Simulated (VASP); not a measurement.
# Mg2Si3N (P4/mmm) in VASP: relaxation of cell and atoms with PBE

Aim: the relaxation of cell and atoms of Mg2Si3N with PBE.

All numbers are computed with VASP 6.6.1; they aren't measurements. Logs are shortened: lines on timing, memory, paths and dates and some standing lists are left out, and cuts for length are marked.

## Step 1: The cell of the first run

Symmetry: P4/mmm, No. 123, tetragonal system. Conventional cell: a = 3.885 Å, b = 3.885 Å, c = 5.867 Å, α = 90.00°, β = 90.00°, γ = 90.00°. Within 2.6 Å of Mg (site symmetry mmm) lie 2 Si at 1.94 Å and 2 N at 1.94 Å. Si (site symmetry 4/mmm) has 4 Mg at 1.94 Å within 2.6 Å. Si (site symmetry mmm) has 8 Si at 2.75 to 3.52 Å and 2 Mg at 2.93 Å and 4 N at 3.52 Å within 3.6 Å. N (site symmetry 4/mmm) has 4 Mg at 1.94 Å within 2.6 Å.

The cell was generated, and may not be a known phase.

## Step 2: Relaxation of cell and atoms, PBE

The input, INCAR:

```
PREC     = Accurate       # precision mode
ENCUT    = 600            # plane-wave cutoff, eV
EDIFF    = 1E-7           # SCF threshold, eV
ISMEAR   = 0              # smearing method
SIGMA    = 0.2            # smearing width, eV
LREAL    = False          # projectors in reciprocal space
LASPH    = True           # aspherical terms in the spheres
NELM     = 120            # most SCF steps
ALGO     = Normal         # electronic algorithm
ISIF     = 3              # what is computed and relaxed
LWAVE    = False          # write WAVECAR
LCHARG   = False          # write CHGCAR
GGA      = PE             # functional
IBRION   = 2              # ionic algorithm
NSW      = 36             # ionic steps
EDIFFG   = -0.08          # ionic threshold
GGA_COMPAT= False        
NELMIN   = 4
```

The input, KPOINTS:

```
regular mesh
0
Gamma
  4 4 3
```

The input, POSCAR:

```
Mg2Si3N
1.0
    3.8845248900      0.0000000000      0.0000000000
    0.0000000000      3.8845248900      0.0000000000
    0.0000000000      0.0000000000      5.8674113800
Mg Si N
2 3 1
Direct
    0.0000000000      0.5000000000      0.5000000000
    0.5000000000      0.0000000000      0.5000000000
    0.0000000000      0.0000000000      0.5000000000
    0.0000000000      0.5000000000      0.0000000000
    0.5000000000      0.0000000000      0.0000000000
    0.5000000000      0.5000000000      0.5000000000
```

Potentials or basis: VASP PAW PBE potentials, release 64 (Mg, Si, N).

Command:

```
$ cat potpaw_PBE.64/Mg/POTCAR potpaw_PBE.64/Si/POTCAR potpaw_PBE.64/N/POTCAR > POTCAR
$ mpirun -np 1 vasp_std > vasp.out
```

OUTCAR:

```text
PREC = Accurate
   ENCUT = 600
   EDIFF = 1E-7
   ISMEAR = 0
   LREAL = False
   LASPH = True
   NELM = 120
   ISIF = 3
   GGA = PE
   IBRION = 2
   NSW = 36
   EDIFFG = -0.08
   NELMIN = 4

 ion  position               nearest neighbor table
   1  0.000  0.500  0.500-   3 1.94   6 1.94   3 1.94   6 1.94   2 2.75   2 2.75   2 2.75   2 2.75
                             4 2.93   4 2.93
   2  0.500  0.000  0.500-   3 1.94   6 1.94   6 1.94   3 1.94   1 2.75   1 2.75   1 2.75   1 2.75
                             5 2.93   5 2.93
   3  0.000  0.000  0.500-   1 1.94   2 1.94   1 1.94   2 1.94
   4  0.000  0.500  0.000-   5 2.75   5 2.75   5 2.75   5 2.75   1 2.93   1 2.93
   5  0.500  0.000  0.000-   4 2.75   4 2.75   4 2.75   4 2.75   2 2.93   2 2.93
   6  0.500  0.500  0.500-   1 1.94   2 1.94   2 1.94   1 1.94

  LATTYP: Found a simple tetragonal cell.
 ALAT       =     3.8845248900
 C/A-ratio  =     1.5104579186

  Lattice vectors:

 A1 = (   3.8845248900,   0.0000000000,   0.0000000000)
 A2 = (   0.0000000000,   3.8845248900,   0.0000000000)
 A3 = (   0.0000000000,   0.0000000000,   5.8674113800)

Analysis of symmetry for initial positions (statically):
=====================================================================
 Subroutine PRICEL returns:
 Original cell was already a primitive cell.

 Routine SETGRP: Setting up the symmetry group for a
 simple tetragonal supercell.

 Subroutine GETGRP returns: Found 16 space group operations
 (whereof 16 operations were pure point group operations)
 out of a pool of 16 trial point group operations.

The static configuration has the point symmetry D_4h.

Analysis of symmetry for dynamics (positions and initial velocities):
=====================================================================
 Subroutine PRICEL returns:
 Original cell was already a primitive cell.

 Routine SETGRP: Setting up the symmetry group for a
 simple tetragonal supercell.

 Subroutine GETGRP returns: Found 16 space group operations
 (whereof 16 operations were pure point group operations)
 out of a pool of 16 trial point group operations.

The dynamic configuration has the point symmetry D_4h.

 Subroutine INISYM returns: Found 16 space group operations
 (whereof 16 operations are pure point group operations),
 and found     1 'primitive' translations

----------------------------------------------------------------------------------------

                                     Primitive cell

  volume of cell :      88.5365

  direct lattice vectors                    reciprocal lattice vectors
     3.884524890  0.000000000  0.000000000     0.257431740  0.000000000  0.000000000
     0.000000000  3.884524890  0.000000000     0.000000000  0.257431740  0.000000000
     0.000000000  0.000000000  5.867411380     0.000000000  0.000000000  0.170432911

  length of vectors
     3.884524890  3.884524890  5.867411380     0.257431740  0.257431740  0.170432911

  position of ions in fractional coordinates (direct lattice)
     0.000000000  0.500000000  0.500000000
     0.500000000  0.000000000  0.500000000
     0.000000000  0.000000000  0.500000000
     0.000000000  0.500000000  0.000000000
     0.500000000  0.000000000  0.000000000
     0.500000000  0.500000000  0.500000000

  ion indices of the primitive-cell ions
   primitive index   ion index
                 1           1
                 2           2
                 3           3
                 4           4
                 5           5
                 6           6

----------------------------------------------------------------------------------------

 KPOINTS: regular mesh

Automatic generation of k-mesh.
 Grid dimensions read from file:
 generate k-points for:    4    4    3

 Generating k-lattice:

  Cartesian coordinates                     Fractional coordinates (reciprocal lattice)
     0.064357935  0.000000000  0.000000000     0.250000000  0.000000000  0.000000000
     0.000000000  0.064357935  0.000000000     0.000000000  0.250000000  0.000000000
     0.000000000  0.000000000  0.056810970     0.000000000  0.000000000  0.333333333

  Length of vectors
     0.064357935  0.064357935  0.056810970

  Shift w.r.t. Gamma in fractional coordinates (k-lattice)
     0.000000000  0.000000000  0.000000000

 Subroutine IBZKPT returns following result:
 ===========================================

 Found     12 irreducible k-points:

 Following reciprocal coordinates:
            Coordinates               Weight
  0.000000  0.000000  0.000000      1.000000
  0.250000  0.000000  0.000000      4.000000
  0.500000  0.000000  0.000000      2.000000
  0.250000  0.250000  0.000000      4.000000
  0.500000  0.250000  0.000000      4.000000
  0.500000  0.500000  0.000000      1.000000
  0.000000  0.000000  0.333333      2.000000
  0.250000  0.000000  0.333333      8.000000
  0.500000  0.000000  0.333333      4.000000
  0.250000  0.250000  0.333333      8.000000
  0.500000  0.250000  0.333333      8.000000
  0.500000  0.500000  0.333333      2.000000
   k-points           NKPTS =     12   k-points in BZ     NKDIM =     12   number of bands    NBANDS=     14
   number of dos      NEDOS =    301   number of ions     NIONS =      6
   total plane-waves  NPLWV =  49152
   dimension x,y,z NGX =    32 NGY =   32 NGZ =   48
   dimension x,y,z NGXF=    64 NGYF=   64 NGZF=   96
   ions per type =               2   3   1
   NGX,Y,Z   is equivalent  to a cutoff of  13.70, 13.70, 13.60 a.u.
   NGXF,Y,Z  is equivalent  to a cutoff of  27.39, 27.39, 27.20 a.u.
 SYSTEM =  unknown system
   PREC   = accura    normal or accurate (medium, high low for compatibility)
   ISTART =      0    job   : 0-new  1-cont  2-samecut
   ICHARG =      2    charge: 1-file 2-atom 10-const
   ISPIN  =      1    spin polarized calculation?
   LNONCOLLINEAR =      F non collinear calculations
   LSORBIT =      F    spin-orbit coupling
   LASPH  =      T    aspherical Exc in radial PAW
   ENCUT  =  600.0 eV  44.10 Ry    6.64 a.u.   7.76  7.76 11.72*2*pi/ulx,y,z
   NELM   =    120;   NELMIN=  4; NELMDL= -5     # of ELM steps
   EDIFF  = 0.1E-06   stopping-criterion for ELM
   LREAL  =      F    real-space projection
   EDIFFG = -.8E-01   stopping-criterion for IOM
   NSW    =     36    number of steps for IOM
   IBRION =      2    ionic relax: 0-MD 1-quasi-New 2-CG
   NFREE  =      1    steps in history (QN), initial steepest desc. (CG)
   ISIF   =      3    stress and relaxation
   ISYM   =      2    0-nonsym 1-usesym 2-fastsym
   POTIM  = 0.5000    time-step for ionic-motion
   TEBEG  =    0.0;   TEEND  =   0.0 temperature during run
   PSTRESS=    0.0 pullay stress
   NELECT =      21.0000    total number of electrons
   NUPDOWN=      -1.0000    fix difference up-down
   EMIN   =  10.00;   EMAX   =-10.00  energy-range for DOS
   EFERMI =   0.00;   METHOD = LEGACY
   ISMEAR =     0;   SIGMA  =   0.20  broadening in eV -4-tet -1-fermi 0-gaus
   EFERMI_NEDOS =   21; number of points for ismear=-14 and -15
   IALGO  =     38    algorithm
   IMIX   =      4    mixing-type and parameters
     AMIX     =   0.40;   BMIX     =  1.00
     AMIX_MAG =   1.60;   BMIX_MAG =  1.00
  volume/ion in A,a.u.               =      14.76        99.58
  Fermi-wavevector in a.u.,A,eV,Ry     =   1.013383  1.915017 13.972449  1.026946
  Thomas-Fermi vector in A             =   2.146549
   LORBIT       =      0    0 simple, 1 ext, 2 COOP (PROOUT), +10 PAW based schemes
   GGA     = PE    functional components
   LHFCALC =     F    Hartree Fock is set to
   AEXX    =    0.0000 exact exchange contribution
   IVDW    =     0    specifies the selected vdW correction
   LEPSILON=     F    determine dielectric tensor
   LRPA    =     F    only Hartree local field effects (RPA)
 conjugate gradient relaxation of ions
 non-spin polarized calculation
 Gauss-broadening in eV      SIGMA  =   0.20
  energy-cutoff  :      600.00
  volume of cell :       88.54
 maximum number of plane-waves:      2972
 NGX is ok and might be reduce to    32

--------------------------------------- Ionic step        1  -------------------------------------------

 number of electron      20.9999997 magnetization

 Free energy of the ion-electron system (eV)
  ---------------------------------------------------
  ext. energy  EPLUGINS =         0.00000000
  ---------------------------------------------------
  free energy    TOTEN  =       -13.76473683 eV

  energy without entropy =      -13.68408089  energy(sigma->0) =      -13.72440886

 E-fermi :   6.1573     XC(G=0): -10.2258

 val. band max:        6.1194545350   @ k =   0.5000   0.2500   0.0000
 cond. band min:       6.1861145998   @ k =   0.5000   0.2500   0.0000
 fundamental gap:      0.0666600648
 Fermi energy:         6.1572932607

 k-point     1 :       0.0000    0.0000    0.0000
  band No.  band energies     occupation
      1      -8.5107      2.00000
      2      -4.1343      2.00000
      3      -1.6760      2.00000
      4       0.5181      2.00000
      5       1.6395      2.00000
      6       1.6395      2.00000
      7       3.5101      2.00000
      8       4.9084      2.00000
      9       4.9084      2.00000
     10       5.9182      1.90908
     11       7.7925      0.00000
     12       7.7925      0.00000
     13       8.4206      0.00000
     14       8.6982      0.00000
[... 298 lines left out ...]
  FREE ENERGIE OF THE ION-ELECTRON SYSTEM (eV)
  ---------------------------------------------------
  free  energy   TOTEN  =       -19.7841127430 eV

  energy  without entropy=      -19.6601832259  energy(sigma->0) =      -19.72214798

 E-fermi :   3.8493     XC(G=0):  -9.3294

 val. band max:        3.8412573632   @ k =   0.2500   0.2500   0.3333
 cond. band min:       3.8808848192   @ k =   0.0000   0.0000   0.0000
 fundamental gap:      0.0396274560
 Fermi energy:         3.8492703054

 k-point     1 :       0.0000    0.0000    0.0000
  band No.  band energies     occupation
      1      -8.6962      2.00000
      2      -5.2723      2.00000
      3      -2.3981      2.00000
      4      -1.5867      2.00000
      5       0.0585      2.00000
      6       0.3815      2.00000
      7       0.3815      2.00000
      8       3.4592      1.99419
      9       3.4592      1.99419
     10       3.8809      0.82311
     11       4.0632      0.13031
     12       4.5353      0.00000
     13       4.5353      0.00000
     14       7.2774      0.00000
[... 173 lines left out ...]
      1      -8.3560      2.00000
      2      -3.7868      2.00000
      3      -3.1545      2.00000
      4      -3.1545      2.00000
      5      -0.6011      2.00000
      6      -0.6011      2.00000
      7       0.4273      2.00000
      8       0.8545      2.00000
      9       3.8823      0.81540
     10       3.8823      0.81540
     11       4.1004      0.07575
     12       5.3457      0.00000
     13       5.3457      0.00000
     14       5.9484      0.00000

[... ionic steps 4 to 8 ...]

--------------------------------------- Ionic step        9  -------------------------------------------

 number of electron      20.9999995 magnetization

------------------------ aborting loop because EDIFF is reached ----------------------------------------
[... 75 lines left out ...]
--------------------------------------- Ionic step       11  -------------------------------------------

 number of electron      20.9999996 magnetization

 Free energy of the ion-electron system (eV)
  ---------------------------------------------------
  ext. energy  EPLUGINS =         0.00000000
  ---------------------------------------------------
  free energy    TOTEN  =       -20.02612392 eV

  energy without entropy =      -19.92502492  energy(sigma->0) =      -19.97557442

 E-fermi :   3.4748     XC(G=0):  -9.1513

 val. band max:        3.4499394733   @ k =   0.2500   0.2500   0.3333
 cond. band min:       3.5080658292   @ k =   0.5000   0.5000   0.3333
 fundamental gap:      0.0581263560
 Fermi energy:         3.4748063796

 k-point     1 :       0.0000    0.0000    0.0000
  band No.  band energies     occupation
      1      -8.9652      2.00000
      2      -5.4707      2.00000
      3      -2.8460      2.00000
      4      -1.8887      2.00000
      5      -0.1688      2.00000
      6       0.1864      2.00000
      7       0.1864      2.00000
      8       3.0951      1.99275
      9       3.0951      1.99275
     10       3.5224      0.73623
     11       3.7449      0.05615
     12       4.1026      0.00001
     13       4.1026      0.00001
     14       6.7373      0.00000
[... 218 lines left out ...]
  FREE ENERGIE OF THE ION-ELECTRON SYSTEM (eV)
  ---------------------------------------------------
  free  energy   TOTEN  =       -20.0261239223 eV

  energy  without entropy=      -19.9250249195  energy(sigma->0) =      -19.97557442

 reached required accuracy - stopping structural energy minimisation
```

Run time: 2.5 min. Hardware: 1 thread of Intel Xeon 8481C, shared host; peak memory 0.23 GiB.

What came out:

```
Free energy                           : -20.0261 eV
Relaxed volume                        : 19.93 Å³/atom
Relaxed cell                          : a = 4.742 Å, b = 4.742 Å, c = 5.317 Å, α = 90.00°, β = 90.00°, γ = 90.00°
Space group after relaxing (to 0.1 Å) : P4/mmm (No. 123)
Energy gained by relaxing             : 1043.6 meV/atom
Ionic steps                           : 11
Pressure after relaxing               : -0.1 GPa
Band gap on the k mesh                : zero (an odd number of electrons rules out a gap without spin polarisation)
```

The path:
```tsv
step	energy change (eV)	largest force (eV/Å)	pressure (GPa)	volume (Å³)
1	0.0000	0.0000	45.09	88.54
2	-5.4283	0.0000	-7.43	149.70
3	-6.0194	0.0000	-0.89	126.66
4	-6.0251	0.0000	-1.87	128.95
5	-6.0251	0.0000	-1.51	128.07
6	-6.1373	0.0000	-0.95	124.61
7	-6.2091	0.0000	2.42	114.11
8	-6.2498	0.0000	0.44	118.96
9	-6.2547	0.0000	0.81	117.87
10	-6.2548	0.0000	0.89	117.66
11	-6.2614	0.0000	-0.11	119.58
```

Final structure:
```cif
data_structure
_symmetry_space_group_name_H-M 'P 1'
_symmetry_Int_Tables_number 1
_cell_length_a 4.7423
_cell_length_b 4.7423
_cell_length_c 5.3173
_cell_angle_alpha 90.000
_cell_angle_beta 90.000
_cell_angle_gamma 90.000
_cell_volume 119.58
loop_
_atom_site_label
_atom_site_type_symbol
_atom_site_fract_x
_atom_site_fract_y
_atom_site_fract_z
_atom_site_occupancy
Mg1 Mg 0.00000 0.50000 0.50000 1
Mg2 Mg 0.50000 0.00000 0.50000 1
Si1 Si 0.00000 0.00000 0.50000 1
Si2 Si 0.00000 0.50000 0.00000 1
Si3 Si 0.50000 0.00000 0.00000 1
N1 N 0.50000 0.50000 0.50000 1
```

Levels at points of the mesh, in eV from the Fermi level:
```
           k point  band 8  band 9  band 10  band 11  band 12  band 13  band 14
(0.00, 0.00, 0.00)   -0.38   -0.38     0.05     0.27     0.63     0.63     3.26
(0.50, 0.00, 0.00)   -1.95   -1.58    -1.55     0.51     0.64     0.69     1.03
(0.50, 0.50, 0.00)   -1.60   -1.17    -1.17    -1.07    -0.70     0.65     0.65
```

Caveat: the k points lie up to 0.39 Å⁻¹ apart in the final cell, too coarse for converged energies and pressures of a metal; the volume moved by over 15 % at a fixed basis, so the end points are rough; an odd number of electrons without spin polarisation forces a metal; a magnetic or distorted state may lie lower.

The gap in the log of VASP goes by the Fermi energy; the results here count the filled bands.